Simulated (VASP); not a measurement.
# As2Pb3 (an interface model) in VASP: single point with PBE+D3(BJ)

Aim: the single point of As2Pb3 (an interface model) with PBE+D3(BJ).

Everything below comes from runs of VASP 6.6.1. Logs are shortened: lines on timing, memory, paths and dates and some standing lists are left out, and cuts for length are marked.

## 1. The cell of the first run

The cell holds layers of an interface, 5 atoms: a = 3.507 Å, b = 3.507 Å, c = 24.026 Å, α = 90.00°, β = 90.00°, γ = 120.00°.

## 2. Single point, PBE+D3(BJ)

The input, INCAR:

```
SYSTEM = As2Pb3
PREC = Accurate
ENCUT = 400
EDIFF = 1E-6
ISMEAR = 1
SIGMA = 0.1
LREAL = .False.
LASPH = .True.
NELM = 120
ALGO = Normal
ISIF = 2
LWAVE = .False.
LCHARG = .False.
LDIPOL = .True.
IDIPOL = 3
DIPOL = 0.5 0.5 0.516
GGA = PE
IVDW = 12
NBANDS = 34
GGA_COMPAT = .False.
NELMDL = -8
```

The input, KPOINTS:

```
regular mesh
0
Gamma
  8 8 1
  0 0 0
```

The input, POSCAR:

```
As2Pb3
1.0
    3.5065462461      0.0000000000      0.0000000000
   -1.7532731231      3.0367581287      0.0000000000
    0.0000000000      0.0000000000     24.0261925756
Pb As
3 2
Direct
    0.0000000000      0.0000000000      0.2913487011
    0.6666666667      0.3333333333      0.4042907772
    0.3333333333      0.6666666667      0.5234864127
    0.3333333333      0.6666666667      0.6522116072
    1.0000000000      0.0000000000      0.7109561815
```

Potentials or basis: VASP PAW PBE potentials, release 64 (Pb_d, As).

Command:

```
cat potpaw_PBE.64/Pb_d/POTCAR potpaw_PBE.64/As/POTCAR > POTCAR
mpirun -np 1 vasp_std > vasp.out
```

OUTCAR:

```text
SYSTEM = As2Pb3
   PREC = Accurate
   ENCUT = 400
   EDIFF = 1E-6
   ISMEAR = 1
   LREAL = .False.
   LASPH = .True.
   NELM = 120
   ISIF = 2
   GGA = PE
   IVDW = 12
   NELMDL = -8
 IVDW          = 12

 ion  position               nearest neighbor table
   1  0.000  0.000  0.291-   2 3.39   2 3.39   2 3.39
   2  0.667  0.333  0.404-   1 3.39   1 3.39   1 3.39   3 3.51   3 3.51   3 3.51
   3  0.333  0.667  0.523-   4 3.09   2 3.51   2 3.51   2 3.51
   4  0.333  0.667  0.652-   5 2.47   5 2.47   5 2.47   3 3.09
   5  0.000  0.000  0.711-   4 2.47   4 2.47   4 2.47

  LATTYP: Found a hexagonal cell.
 ALAT       =     3.5065462461
 C/A-ratio  =     6.8518111239

  Lattice vectors:

 A1 = (   3.5065462461,   0.0000000000,   0.0000000000)
 A2 = (  -1.7532731231,   3.0367581287,   0.0000000000)
 A3 = (   0.0000000000,   0.0000000000,  24.0261925756)

Analysis of symmetry for initial positions (statically):
=====================================================================
 Subroutine PRICEL returns:
 Original cell was already a primitive cell.

 Routine SETGRP: Setting up the symmetry group for a
 hexagonal supercell.

 Subroutine GETGRP returns: Found  6 space group operations
 (whereof  6 operations were pure point group operations)
 out of a pool of 24 trial point group operations.

The static configuration has the point symmetry C_3v.

Analysis of symmetry for dynamics (positions and initial velocities):
=====================================================================
 Subroutine PRICEL returns:
 Original cell was already a primitive cell.

 Routine SETGRP: Setting up the symmetry group for a
 hexagonal supercell.

 Subroutine GETGRP returns: Found  6 space group operations
 (whereof  6 operations were pure point group operations)
 out of a pool of 24 trial point group operations.

The dynamic configuration has the point symmetry C_3v.

 Subroutine INISYM returns: Found  6 space group operations
 (whereof  6 operations are pure point group operations),
 and found     1 'primitive' translations

----------------------------------------------------------------------------------------

                                     Primitive cell

  volume of cell :     255.8437

  direct lattice vectors                    reciprocal lattice vectors
     3.506546246  0.000000000  0.000000000     0.285180896  0.164649267  0.000000000
    -1.753273123  3.036758129  0.000000000     0.000000000  0.329298534  0.000000000
     0.000000000  0.000000000 24.026192576     0.000000000  0.000000000  0.041621243

  length of vectors
     3.506546246  3.506546246 24.026192576     0.329298534  0.329298534  0.041621243

[... 83 lines left out ...]
   NUPDOWN=      -1.0000    fix difference up-down
   EMIN   =  10.00;   EMAX   =-10.00  energy-range for DOS
   EFERMI =   0.00;   METHOD = LEGACY
   ISMEAR =     1;   SIGMA  =   0.10  broadening in eV -4-tet -1-fermi 0-gaus
   EFERMI_NEDOS =   21; number of points for ismear=-14 and -15
   IALGO  =     38    algorithm
   IMIX   =      4    mixing-type and parameters
     AMIX     =   0.40;   BMIX     =  1.00
     AMIX_MAG =   1.60;   BMIX_MAG =  1.00
  volume/ion in A,a.u.               =      51.17       345.30
  Fermi-wavevector in a.u.,A,eV,Ry     =   0.962538  1.818932 12.605507  0.926479
  Thomas-Fermi vector in A             =   2.092005
   LORBIT       =      0    0 simple, 1 ext, 2 COOP (PROOUT), +10 PAW based schemes
   GGA     = PE    functional components
   LHFCALC =     F    Hartree Fock is set to
   AEXX    =    0.0000 exact exchange contribution
   IVDW    =    12    specifies the selected vdW correction
   LEPSILON=     F    determine dielectric tensor
   LRPA    =     F    only Hartree local field effects (RPA)
 non-spin polarized calculation
 Methfessel and Paxton  Order N= 1 SIGMA  =   0.10
  energy-cutoff  :      400.00
  volume of cell :      255.84
 maximum number of plane-waves:      4672
 NGX is ok and might be reduce to    24
   NGX = 11   NGY = 11   NGZ = 79

 dipolmoment           0.000000      0.000000     -0.050694 electrons x Angstroem

 number of electron      52.0000022 magnetization

 dipolmoment           0.000000      0.000000      0.021718 electrons x Angstroem

 Free energy of the ion-electron system (eV)
  ---------------------------------------------------
  ext. energy  EPLUGINS =         0.00000000
  ---------------------------------------------------
  free energy    TOTEN  =       -19.62196281 eV

  energy without entropy =      -19.61285030  energy(sigma->0) =      -19.61892531

 E-fermi :   1.9634     XC(G=0):  -5.9170

 val. band max:        1.9614076098   @ k =   0.0000   0.0000   0.0000
 cond. band min:       1.9831326190   @ k =   0.2500   0.1250   0.0000
 fundamental gap:      0.0217250091
 Fermi energy:         1.9633978005

 k-point     1 :       0.0000    0.0000    0.0000
  band No.  band energies     occupation
      1     -15.4002      2.00000
      2     -15.3794      2.00000
      3     -15.3277      2.00000
      4     -15.3277      2.00000
      5     -15.3188      2.00000
      6     -15.3188      2.00000
[... 359 lines left out ...]
     33       4.9241      0.00000
     34       5.0407      0.00000

------------------------ aborting loop because EDIFF is reached ----------------------------------------

 vacuum level on the upper side and lower side of the slab       (xc-potential included)         0.074        -0.339

 Edisp (eV)   -1.62509

 E8    (eV) :    -0.7947

  FORCE on cell =-STRESS in cart. coord.  units (eV):
  Direction    XX          YY          ZZ          XY          YZ          ZX
  --------------------------------------------------------------------------------------
  -------------------------------------------------------------------------------------
  Total       0.98905     0.98905     0.06847    -0.00000    -0.00000     0.00000
  in kB       6.19379     6.19379     0.42881    -0.00000    -0.00000     0.00000
  external pressure =        4.27 kB  Pullay stress =        0.00 kB

 VOLUME and BASIS-vectors are now :
 -----------------------------------------------------------------------------
  energy-cutoff  :      400.00
  volume of cell :      255.84
      direct lattice vectors                 reciprocal lattice vectors
     3.506546246  0.000000000  0.000000000     0.285180896  0.164649267  0.000000000
    -1.753273123  3.036758129  0.000000000     0.000000000  0.329298534  0.000000000
     0.000000000  0.000000000 24.026192576     0.000000000  0.000000000  0.041621243

 POSITION                                       TOTAL-FORCE (eV/Angst)
 -----------------------------------------------------------------------------------
      0.00000      0.00000      7.00000        -0.000000     -0.000000     -0.012304
      1.75327      1.01225      9.71357        -0.000000      0.000000      0.029795
     -0.00000      2.02451     12.57739         0.000000     -0.000000     -0.034773
     -0.00000      2.02451     15.67016         0.000000      0.000000     -0.060411
      0.00000      0.00000     17.08157        -0.000000     -0.000000      0.077693
 -----------------------------------------------------------------------------------
    total drift:                               -0.000000     -0.000000     -0.000069

  FREE ENERGIE OF THE ION-ELECTRON SYSTEM (eV)
  ---------------------------------------------------
  free  energy   TOTEN  =       -21.2470489061 eV

  energy  without entropy=      -21.2379363964  energy(sigma->0) =      -21.24401140

 vacuum level on the upper side and lower side of the slab         5.628         5.206
```

Run time: 2.1 min. Hardware: 1 thread of Intel Xeon 8481C, shared host; peak memory 0.31 GiB.

What came out:

```yaml
Free_energy: -21.2470 eV
Largest_force: 0.078 eV/Å
Band_gap_on_the_k_mesh: zero (bands 26 and 27 overlap by 2.51 eV)
Dispersion_energy_per_atom: -0.325 eV
```

Forces in eV/Å, atoms in the order of the input:
```
Pb   0.000  0.000 -0.012
Pb   0.000  0.000  0.030
Pb   0.000  0.000 -0.035
As   0.000  0.000 -0.060
As   0.000  0.000  0.078
```

Levels at points of the mesh, in eV from the Fermi level:
```
           k point  band 23  band 24  band 25  band 26  band 27  band 28  band 29  band 30
(0.00, 0.00, 0.00)    -1.29    -1.29     0.00     1.26     2.19     2.19     2.83     3.50
(0.50, 0.00, 0.00)    -3.47    -3.35    -2.86    -2.59     0.18     0.71     1.22     1.97
```

Caveat: spin-orbit coupling is left out, which moves the levels of the heavy elements.

The gap in the log of VASP goes by the Fermi energy; the results here count the filled bands.